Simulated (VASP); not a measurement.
**RaSe: single point with PBE**

RaSe:

```
Ra Se
1.0
     0.00000    3.78934    3.78934
     3.78934    0.00000    3.78934
     3.78934    3.78934    0.00000
Ra Se
1 1
Direct
  0.00000 0.00000 0.00000
  0.25000 0.25000 0.25000
```

```json
{
  "Program": "VASP 6.6.1",
  "Task": "single point",
  "Functional": "PBE",
  "Potentials or basis": "VASP PAW PBE potentials, release 64 (Ra_sv, Se)",
  "Cutoff": "500 eV",
  "k mesh": "6 × 6 × 6",
  "Occupations": "gaussian, width 0.05 eV",
  "Spin": "no spin polarisation",
  "Dipole correction": "no",
  "Further INCAR settings": "ALGO = Normal; EDIFF = 1e-06; NBANDS = 15"
}
```

| Quantity | Value |
| --- | --- |
| Pressure | -0.4 GPa |
| Band gap on the k mesh | 1.96 eV (least direct gap 2.54 eV) |

Levels at points of the mesh, in eV from the valence-band top:
```
           k point  band 5  band 6  band 7  band 8  band 9  band 10  band 11  band 12
(0.00, 0.00, 0.00)  -10.25   -0.58   -0.58   -0.58    1.96     4.96     4.96     6.38
(0.50, 0.00, 0.00)   -9.37   -0.69   -0.36   -0.36    4.08     4.49     5.02     5.02
(0.50, 0.50, 0.00)   -9.17   -1.12    0.00    0.00    3.30     4.23     6.07     6.07
```

Run time: 34 s on 1 thread of Intel(R) Xeon(R) Platinum 8259CL CPU @ 2.50GHz (Skylake/Cascade Lake), on a shared host, peak memory 0.26 GiB.

Caveat: spin-orbit coupling is left out, which moves the levels of the heavy elements. A k mesh can miss the band edges.
